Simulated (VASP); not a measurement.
## Pd: single point with PBE

The system is Pd.

```
Pd
1.0
     0.00000    1.93243    1.93243
     1.93243    0.00000    1.93243
     1.93243    1.93243    0.00000
Pd
1
Direct
  0.00000 0.00000 0.00000
```

```json
{
  "Program": "VASP 6.6.1",
  "Task": "single point",
  "Functional": "PBE",
  "Potentials or basis": "VASP PAW PBE potentials, release 64 (Pd)",
  "Cutoff": "520 eV",
  "k mesh": "19 × 19 × 19",
  "Occupations": "fermi-dirac, width 0.08 eV",
  "Spin": "no spin polarisation",
  "Dipole correction": "no",
  "Further INCAR settings": "ALGO = Normal; EDIFF = 1e-06; NBANDS = 11"
}
```

```json
{
  "Pressure": "11.8 GPa",
  "Band gap on the k mesh": "zero (bands 5 and 6 overlap by 1.63 eV)"
}
```

Levels at points of the mesh, in eV from the Fermi level:
```tsv
k point	band 3	band 4	band 5	band 6	band 7	band 8
(0.00, 0.00, 0.00)	-2.96	-2.96	-1.30	-1.30	17.17	22.07
```

Run time: 22 s on 1 thread of Intel(R) Xeon(R) Platinum 8259CL CPU @ 2.50GHz (Skylake/Cascade Lake), with other jobs on the host, peak memory 0.15 GiB.

Caveat: the cell stands under pressure.
